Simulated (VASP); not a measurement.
# CaO (Fm-3m) in VASP: a series of runs, part 2 of 2

VASP 6.6.1.

**4. Vibrations by perturbation theory, PBEsol**

Input file INCAR:

```
SYSTEM = CaO
PREC     = Accurate       ! precision mode
ENCUT    = 520            ! plane-wave cutoff, eV
EDIFF    = 1E-8           ! SCF threshold, eV
ISMEAR   = 0              ! smearing method
SIGMA    = 0.01           ! smearing width, eV
LREAL    = .FALSE.        ! projectors in reciprocal space
LASPH    = .TRUE.         ! aspherical terms in the spheres
NELM     = 80             ! most SCF steps
ALGO     = Normal         ! electronic algorithm
ISIF     = 2              ! what is computed and relaxed
LWAVE    = .FALSE.        ! write WAVECAR
LCHARG   = .FALSE.        ! write CHGCAR
GGA      = PS             ! functional
NBANDS   = 15             ! bands
IBRION   = 8              ! ionic algorithm
NSW      = 1              ! ionic steps
LEPSILON = .TRUE.         ! dielectric tensor by DFPT
```

Input file KPOINTS:

```
regular mesh
0
G
  7 7 7
  0 0 0
```

Input file POSCAR:

```
CaO
1.0
    0.0000000000      2.4035556960      2.4035556960
    2.4035556960      0.0000000000      2.4035556960
    2.4035556960      2.4035556960      0.0000000000
Ca O
1 1
Direct
    0.0000000000      0.0000000000      0.0000000000
    0.5000000000      0.5000000000      0.5000000000
```

Potentials or basis: VASP PAW PBE potentials, release 64 (Ca_sv, O).

Started as:

```
cat potpaw_PBE.64/Ca_sv/POTCAR potpaw_PBE.64/O/POTCAR > POTCAR
mpirun -np 1 vasp_std > vasp.out
```

OUTCAR:

```text
SYSTEM = CaO
   PREC = Accurate
   ENCUT = 520
   EDIFF = 1E-8
   ISMEAR = 0
   LREAL = .FALSE.
   LASPH = .TRUE.
   NELM = 80
   ISIF = 2
   GGA = PS
   IBRION = 8
   NSW = 1
   LEPSILON = .TRUE.

 ion  position               nearest neighbor table
   1  0.000  0.000  0.000-   2 2.40   2 2.40   2 2.40   2 2.40   2 2.40   2 2.40
   2  0.500  0.500  0.500-   1 2.40   1 2.40   1 2.40   1 2.40   1 2.40   1 2.40

  LATTYP: Found a face centered cubic cell.
 ALAT       =     4.8071113920

  Lattice vectors:

 A1 = (   0.0000000000,   2.4035556960,   2.4035556960)
 A2 = (   2.4035556960,   0.0000000000,   2.4035556960)
 A3 = (   2.4035556960,   2.4035556960,   0.0000000000)

Analysis of symmetry for initial positions (statically):
=====================================================================
 Subroutine PRICEL returns:
 Original cell was already a primitive cell.
[... 654 lines left out ...]

 SECOND DERIVATIVES (NOT SYMMETRIZED)
 ------------------------------------
               1X          1Y          1Z          2X          2Y          2Z
  1X    -2.867778    0.000000    0.000000    2.867778    0.000000    0.000000
  1Y     0.000000   -2.867778    0.000000    0.000000    2.867778    0.000000
  1Z     0.000000    0.000000   -2.867778    0.000000    0.000000    2.867778
  2X     2.849605    0.000000    0.000000   -2.849605    0.000000    0.000000
  2Y     0.000000    2.849605    0.000000    0.000000   -2.849605    0.000000
  2Z     0.000000    0.000000    2.849605    0.000000    0.000000   -2.849605

 Eigenvectors and eigenvalues of the dynamical matrix
 ----------------------------------------------------

   1 f  =    7.811267 THz    49.079639 2PiTHz  260.555823 cm-1    32.304790 meV
             X         Y         Z           dx          dy          dz
      0.000000  0.000000  0.000000     0.000000    0.535365    0.000000
      2.403556  2.403556  2.403556     0.000000   -0.844621    0.000000
[... 21 lines left out ...]
   6 f/i=    0.011227 THz     0.070543 2PiTHz    0.374501 cm-1     0.046432 meV
             X         Y         Z           dx          dy          dz
      0.000000  0.000000  0.000000     0.000000    0.000000    0.844621
      2.403556  2.403556  2.403556     0.000000    0.000000    0.535365

--------------------------------------------------------------------------------------------------------

 MACROSCOPIC STATIC DIELECTRIC TENSOR IONIC CONTRIBUTION
 ------------------------------------------------------
          12.638973     0.000000     0.000000
           0.000000    12.638973     0.000000
           0.000000     0.000000    12.638973
 ------------------------------------------------------

 ELASTIC MODULI CONTR FROM IONIC RELAXATION (kBar)
 Direction    XX          YY          ZZ          XY          YZ          ZX
 --------------------------------------------------------------------------------
 XX           0.0000      0.0000      0.0000      0.0000      0.0000      0.0000
 YY           0.0000      0.0000      0.0000      0.0000      0.0000      0.0000
 ZZ           0.0000      0.0000      0.0000      0.0000      0.0000      0.0000
 XY           0.0000      0.0000      0.0000      0.0000      0.0000      0.0000
 YZ           0.0000      0.0000      0.0000      0.0000      0.0000      0.0000
 ZX           0.0000      0.0000      0.0000      0.0000      0.0000      0.0000
 --------------------------------------------------------------------------------

 PIEZOELECTRIC TENSOR IONIC CONTR  for field in x, y, z        (C/m^2)
          XX          YY          ZZ          XY          YZ          ZX
  --------------------------------------------------------------------------------
  x     0.00000     0.00000     0.00000     0.00000     0.00000     0.00000
  y     0.00000     0.00000     0.00000     0.00000     0.00000     0.00000
  z     0.00000     0.00000     0.00000     0.00000     0.00000     0.00000
```

stdout:

```text
POSCAR found type information on POSCAR CaO
 POSCAR found :  2 types and       2 ions
 scaLAPACK will be used
 -----------------------------------------------------------------------------
|                                                                             |
|                                                                             |
[... 39 lines left out ...]
 first order change of Fermi-energy   0.10411E-02
 force on displaced ion       1 direction 1 :  -2.868   0.000   0.000
 Born effective charge ion    1 direction 1 :   2.354   0.000   0.000
 Linear response progress:
 first order change of Fermi-energy  -0.31430E-03
 force on displaced ion       2 direction 1 :  -2.850   0.000   0.000
 Born effective charge ion    2 direction 1 :  -2.356   0.000   0.000
 Born effective charges drift removed
 Linear response finished
```

Run time: 4.1 min. Hardware: 1 thread of Intel Xeon Platinum 8488C (Sapphire Rapids), shared host; peak memory 0.2 GiB.

Results:

```
Electronic dielectric tensor (diagonal)                 : 3.85
Born charges (mean of the diagonal)                     : Ca +2.35; O -2.35 e
Highest phonon frequency at Γ, LO-TO splitting left out : 261 cm⁻¹
```

Phonon frequencies in cm⁻¹ (negative: imaginary):
| q point | frequencies |
| --- | --- |
| (0.000, 0.000, 0.000) | 0 0 0 261 261 261 |

Electronic dielectric tensor:
```
3.85 0.00 0.00
0.00 3.85 0.00
0.00 0.00 3.85
```

Born effective charge tensors (e):
atom 1, Ca
```
2.35 0.00 0.00
0.00 2.35 0.00
0.00 0.00 2.35
```
atom 2, O
```
-2.35  0.00  0.00
 0.00 -2.35  0.00
 0.00  0.00 -2.35
```

Caveat: the cell wasn't relaxed at this level first, which shifts response properties; the PAW data sets were made with another functional, which shifts forces and pressure a little.

**5. Dielectric tensor, PBEsol**

Input file INCAR:

```
SYSTEM = CaO
  ALGO = Normal
  EDIFF = 1E-8
  ENCUT = 520
  GGA = PS
  ISIF = 2
  ISMEAR = 0
  LASPH = .TRUE.
  LCHARG = .FALSE.
  LEPSILON = .TRUE.
  LREAL = .FALSE.
  LWAVE = .FALSE.
  NELM = 60
  PREC = Accurate
  SIGMA = 0.01
```

Input file KPOINTS:

```
k-points
0
G
  10 10 10
  0 0 0
```

POSCAR is that of step 4.

Potentials or basis: VASP PAW PBE potentials, release 64 (Ca_sv, O).

Started as:

```
cat potpaw_PBE.64/Ca_sv/POTCAR potpaw_PBE.64/O/POTCAR > POTCAR
mpirun -np 1 vasp_std > vasp.out
```

OUTCAR:

```text
SYSTEM = CaO
   EDIFF = 1E-8
   ENCUT = 520
   GGA = PS
   ISIF = 2
   ISMEAR = 0
   LASPH = .TRUE.
   LEPSILON = .TRUE.
   LREAL = .FALSE.
   NELM = 60
   PREC = Accurate

 ion  position               nearest neighbor table
   1  0.000  0.000  0.000-   2 2.40   2 2.40   2 2.40   2 2.40   2 2.40   2 2.40
   2  0.500  0.500  0.500-   1 2.40   1 2.40   1 2.40   1 2.40   1 2.40   1 2.40

  LATTYP: Found a face centered cubic cell.
 ALAT       =     4.8071113920

  Lattice vectors:

 A1 = (   0.0000000000,   2.4035556960,   2.4035556960)
 A2 = (   2.4035556960,   0.0000000000,   2.4035556960)
[... 608 lines left out ...]
 -----------------------------------------------------------------------------
    -0.00004  0.00000 -0.00000
     0.00000 -0.00004 -0.00000
    -0.00000  0.00000 -0.00027

 MACROSCOPIC STATIC DIELECTRIC TENSOR (including local field effects in DFT)
 ------------------------------------------------------
           3.844085    -0.000000    -0.000000
          -0.000000     3.844085     0.000000
          -0.000000     0.000000     3.844085
 ------------------------------------------------------

 PIEZOELECTRIC TENSOR (including local field effects)  for field in x, y, z        (e  Angst)
          XX          YY          ZZ          XY          YZ          ZX
  --------------------------------------------------------------------------------
  x     0.00000     0.00000     0.00000     0.00000     0.00000     0.00000
  y     0.00000     0.00000     0.00000     0.00000     0.00000     0.00000
  z     0.00000     0.00000     0.00000     0.00000     0.00000     0.00000

 PIEZOELECTRIC TENSOR (including local field effects)  for field in x, y, z        (C/m^2)
          XX          YY          ZZ          XY          YZ          ZX
  --------------------------------------------------------------------------------
  x     0.00000     0.00000     0.00000     0.00000     0.00000     0.00000
  y     0.00000     0.00000     0.00000     0.00000     0.00000     0.00000
  z     0.00000     0.00000     0.00000     0.00000     0.00000     0.00000

 BORN EFFECTIVE CHARGES (including local field effects) (in |e|, cummulative output)
 ---------------------------------------------------------------------------------
 ion    1
    1     2.35381    -0.00000     0.00000
    2     0.00000     2.35381     0.00000
    3     0.00000     0.00000     2.35381
 ion    2
    1    -2.35381     0.00000     0.00000
    2    -0.00000    -2.35381     0.00000
    3     0.00000     0.00000    -2.35381
```

OSZICAR:

```text
N       E                     dE             d eps       ncg     rms          rms(c)
DAV:   1     0.131193093638E+03    0.13119E+03   -0.85481E+03  1128   0.136E+03
DAV:   2    -0.855443438927E+01   -0.13975E+03   -0.13128E+03  1312   0.340E+02
DAV:   3    -0.147169596136E+02   -0.61625E+01   -0.61114E+01  1408   0.745E+01
[... 11 lines left out ...]
RMM:   9    -0.236738762022E+00    0.40111E-05   -0.18798E-05  5806   0.174E-02    0.586E-04
RMM:  10    -0.236738137622E+00    0.62440E-06   -0.17732E-05  5790   0.731E-03    0.332E-04
RMM:  11    -0.236743872363E+00   -0.57347E-05   -0.66524E-06  5833   0.370E-03    0.127E-04
RMM:  12    -0.236744904292E+00   -0.10319E-05   -0.51762E-06  5788   0.179E-03    0.218E-04
RMM:  13    -0.236746402951E+00   -0.14987E-05   -0.22764E-06  5667   0.990E-04    0.124E-04
RMM:  14    -0.236745963101E+00    0.43985E-06   -0.15666E-06  5325   0.479E-04    0.213E-05
RMM:  15    -0.236745926111E+00    0.36990E-07   -0.70463E-07  4704   0.241E-04    0.612E-06
```

It took 4.8 min on 1 thread of Intel Xeon Platinum 8488C (Sapphire Rapids), shared host; peak memory 0.24 GiB.

What came out:

```yaml
Band_gap_on_the_k_mesh: 3.54 eV, indirect (least direct gap 3.91 eV)
Electronic_dielectric_tensor_diagonal: 3.84
Born_charges_mean_of_the_diagonal: Ca +2.35; O -2.35 e
```

Electronic dielectric tensor:
```
3.84 0.00 0.00
0.00 3.84 0.00
0.00 0.00 3.84
```

Born effective charge tensors (e):
atom 1, Ca
```
2.35 0.00 0.00
0.00 2.35 0.00
0.00 0.00 2.35
```
atom 2, O
```
-2.35  0.00  0.00
 0.00 -2.35  0.00
 0.00  0.00 -2.35
```

Caveat: the PAW data sets were made with another functional, which shifts forces and pressure a little.

**6. Elastic constants, PBEsol**

Input file INCAR:

```
PREC = Accurate ; ENCUT = 600
EDIFF = 1E-8 ; ISMEAR = 0
SIGMA = 0.01 ; LREAL = F
LASPH = T ; NELM = 60
ALGO = Normal ; ISIF = 3
LWAVE = F ; LCHARG = T
GGA = PS ; NBANDS = 15
IBRION = 6 ; NFREE = 2
POTIM = 0.015 ; NSW = 1
```

Input file KPOINTS:

```
regular mesh
0
Gamma
  7 7 7
```

POSCAR is that of step 5.

Potentials or basis: VASP PAW PBE potentials, release 64 (Ca_sv, O).

Started as:

```
cat potpaw_PBE.64/Ca_sv/POTCAR potpaw_PBE.64/O/POTCAR > POTCAR
mpirun -np 1 vasp_std > vasp.out
```

It took 4.2 min on 1 thread of Intel Xeon Platinum 8488C (Sapphire Rapids), shared host; peak memory 0.23 GiB.

The run converged. Its results:

```
Elastic constants C11, C12, C44                         : 207, 55, 76 GPa
Voigt bulk modulus                                      : 106 GPa
Highest phonon frequency at Γ, LO-TO splitting left out : 261 cm⁻¹
```

Phonon frequencies in cm⁻¹ (negative: imaginary):
```tsv
q point	frequencies
(0.000, 0.000, 0.000)	0 0 0 261 261 261
```

Elastic tensor in Voigt notation (GPa, in the Cartesian axes of the cell as first typed):
```
207  55  55   0   0   0
 55 207  55   0   0   0
 55  55 207   0   0   0
  0   0   0  76   0   0
  0   0   0   0  76   0
  0   0   0   0   0  76
```

Clamped-ion elastic tensor (GPa):
```
207  55  55   0   0   0
 55 207  55   0   0   0
 55  55 207   0   0   0
  0   0   0  76   0   0
  0   0   0   0  76   0
  0   0   0   0   0  76
```

On the elastic constants: the cell is under a tension of 2.2 GPa (a pressure of −2.2 GPa), the mean of the first three numbers on OUTCAR's first "in kB" line. That line isn't among those quoted here. With IBRION = 6, VASP's tables follow a convention in which the nine constants of the upper-left block (C11, C12, …, C33) lack the cell's pressure, while stability, moduli and sound speeds follow from the slopes of stress against strain, which include it. So 2.2 GPa was taken from those nine, and the others, such as C44, are unchanged. That makes C11 207 GPa in place of 210, and the Voigt bulk modulus 106 GPa in place of 108.

Caveat: the cell is under stress, which shifts elastic constants; the PAW data sets were made with another functional, which shifts forces and pressure a little.

**7. Dielectric tensor, r2SCAN**

Input file INCAR:

```
PREC = Accurate ; ENCUT = 520
EDIFF = 1E-8 ; ISMEAR = 0
SIGMA = 0.01 ; LREAL = False
LASPH = True ; NELM = 80
ALGO = Normal ; ISIF = 2
LWAVE = False ; LCHARG = False
METAGGA = R2SCAN ; LMIXTAU = True
LCALCEPS = True
```

Input file KPOINTS:

```
regular mesh
0
Gamma
  10 10 10
```

POSCAR is that of step 6.

Potentials or basis: VASP PAW PBE potentials, release 64 (Ca_sv, O).

Started as:

```
cat potpaw_PBE.64/Ca_sv/POTCAR potpaw_PBE.64/O/POTCAR > POTCAR
mpirun -np 1 vasp_std > vasp.out
```

OUTCAR:

```text
PREC = Accurate
   ENCUT = 520
   EDIFF = 1E-8
   ISMEAR = 0
   LREAL = False
   LASPH = True
   NELM = 80
   ISIF = 2
   METAGGA = R2SCAN

 ion  position               nearest neighbor table
   1  0.000  0.000  0.000-   2 2.40   2 2.40   2 2.40   2 2.40   2 2.40   2 2.40
   2  0.500  0.500  0.500-   1 2.40   1 2.40   1 2.40   1 2.40   1 2.40   1 2.40

  LATTYP: Found a face centered cubic cell.
 ALAT       =     4.8071113920

  Lattice vectors:

 A1 = (   0.0000000000,   2.4035556960,   2.4035556960)
 A2 = (   2.4035556960,   0.0000000000,   2.4035556960)
 A3 = (   2.4035556960,   2.4035556960,   0.0000000000)

Analysis of symmetry for initial positions (statically):
=====================================================================
 Subroutine PRICEL returns:
 Original cell was already a primitive cell.

[... 559 lines left out ...]
  y     0.00000     0.00000     0.00000     0.00000     0.00000     0.00000
  z     0.00000     0.00000     0.00000     0.00000     0.00000     0.00000

 PIEZOELECTRIC TENSOR (including local field effects) (C/m^2)
          XX          YY          ZZ          XY          YZ          ZX
  --------------------------------------------------------------------------------
  x     0.00000     0.00000     0.00000     0.00000     0.00000     0.00000
  y     0.00000     0.00000     0.00000     0.00000     0.00000     0.00000
  z     0.00000     0.00000     0.00000     0.00000     0.00000     0.00000

 BORN EFFECTIVE CHARGES (including local field effects) (in |e|, cummulative output)
 ---------------------------------------------------------------------------------
 ion    1
    1     2.31489     0.00000     0.00000
    2    -0.00000     2.31489    -0.00000
    3     0.00000     0.00000     2.31489
 ion    2
    1    -2.31489    -0.00000    -0.00000
    2     0.00000    -2.31489     0.00000
    3    -0.00000    -0.00000    -2.31489

  FORCE on cell =-STRESS in cart. coord.  units (eV):
  Direction    XX          YY          ZZ          XY          YZ          ZX
  --------------------------------------------------------------------------------------
  -------------------------------------------------------------------------------------
  Total        0.0279794      0.0279794      0.0279794      0.0000000      0.0000000      0.0000000
  in kB        1.6141965      1.6141965      1.6141965      0.0000000      0.0000000      0.0000000
  external PRESSURE =       1.6141965 kB  Pullay stress =       0.0000000 kB

 VOLUME and BASIS-vectors are now :
 -----------------------------------------------------------------------------
  energy-cutoff  :      520.00
  volume of cell :       27.77
      direct lattice vectors                 reciprocal lattice vectors
     0.000000000  2.403555696  2.403555696    -0.208025136  0.208025136  0.208025136
     2.403555696  0.000000000  2.403555696     0.208025136 -0.208025136  0.208025136
     2.403555696  2.403555696  0.000000000     0.208025136  0.208025136 -0.208025136

 POSITION                                       TOTAL-FORCE (eV/Angst)
 -----------------------------------------------------------------------------------
      0.00000      0.00000      0.00000        -0.000000     -0.000000     -0.000000
      2.40356      2.40356      2.40356         0.000000      0.000000      0.000000
 -----------------------------------------------------------------------------------
    total drift:                                0.000000      0.000000      0.000000

  FREE ENERGIE OF THE ION-ELECTRON SYSTEM (eV)
  ---------------------------------------------------
  free  energy   TOTEN  =       -19.4541286020 eV

  energy  without entropy=      -19.4541286020  energy(sigma->0) =      -19.45412860
```

OSZICAR:

```text
N       E                     dE             d eps       ncg     rms          rms(c)
DAV:   1     0.127108208742E+03    0.12711E+03   -0.87147E+03  1128   0.139E+03
DAV:   2    -0.184340286896E+02   -0.14554E+03   -0.13665E+03  1304   0.352E+02
DAV:   3    -0.250227914226E+02   -0.65888E+01   -0.65304E+01  1420   0.789E+01
[... 13 lines left out ...]
DMP:  12    -0.194541285459E+02   -0.33702E-07   -0.28020E-07  3384   0.350E-07   0.675E-07
DMP:  13    -0.194541285695E+02   -0.23540E-07   -0.18018E-07  3384   0.205E-07   0.472E-07
DMP:  14    -0.194541285848E+02   -0.15331E-07   -0.11747E-07  3384   0.130E-07   0.315E-07
DMP:  15    -0.194541285951E+02   -0.10261E-07   -0.78000E-08  3384   0.837E-08   0.214E-07
DMP:  16    -0.194541286020E+02   -0.69078E-08   -0.53185E-08  3384   0.564E-08   0.147E-07
   1 F= -.19454129E+02 E0= -.19454129E+02  d E =-.380414E-56
```

It took 80 min on 1 thread of Intel Xeon Platinum 8488C (Sapphire Rapids), shared host; peak memory 0.53 GiB.

Results:

| Property | Result |
| --- | --- |
| Band gap on the k mesh | 4.19 eV, indirect (least direct gap 4.56 eV) |
| Electronic dielectric tensor (diagonal) | 3.50 |
| Born charges (mean of the diagonal) | Ca +2.31; O -2.31 e |

Electronic dielectric tensor:
```
3.50 0.00 0.00
0.00 3.50 0.00
0.00 0.00 3.50
```

Born effective charge tensors (e):
atom 1, Ca
```
2.31 0.00 0.00
0.00 2.31 0.00
0.00 0.00 2.31
```
atom 2, O
```
-2.31  0.00  0.00
 0.00 -2.31  0.00
 0.00  0.00 -2.31
```

Dipole moments of the cell (e·Å, modulo the quantum): ionic -14.421, -14.421, -14.421; electronic 0.000, 0.000, 0.004

Caveat: the PAW data sets were made with another functional, which shifts forces and pressure a little. A k mesh can miss the band edges.

**8. Overview**

```tsv
task	level	potentials or basis	k mesh	cutoff (eV)	smearing	k mesh for the DOS	occupations for the DOS	ions in elastic constants	gap on the mesh (eV)
density of states	PBE	VASP PAW PBE potentials, release 64 (Ca_sv, O)	10 × 10 × 10	520	fermi-dirac 0.1 eV	15 × 15 × 15	tetrahedron	-	-
dielectric tensor	LDA	VASP PAW LDA potentials, release 64 (Ca_sv, O)	10 × 10 × 10	520	gaussian 0.01 eV	-	-	-	3.46
vibrations by perturbation theory	PBEsol	VASP PAW PBE potentials, release 64 (Ca_sv, O)	7 × 7 × 7	520	gaussian 0.01 eV	-	-	-	-
dielectric tensor	PBEsol	VASP PAW PBE potentials, release 64 (Ca_sv, O)	10 × 10 × 10	520	gaussian 0.01 eV	-	-	-	3.54
elastic constants	PBEsol	VASP PAW PBE potentials, release 64 (Ca_sv, O)	7 × 7 × 7	600	gaussian 0.01 eV	-	-	relaxed	-
dielectric tensor	r2SCAN	VASP PAW PBE potentials, release 64 (Ca_sv, O)	10 × 10 × 10	520	gaussian 0.01 eV	-	-	-	4.19
```

Alike in all rows: no spin polarisation; cell as given.

Caveats: the PAW data sets were made with another functional, which shifts forces and pressure a little (some runs); the cell wasn't relaxed at this level first, which shifts response properties (some runs); the cell is under stress, which shifts elastic constants (some runs).

Absolute energies hang on the potentials; compare differences alone.
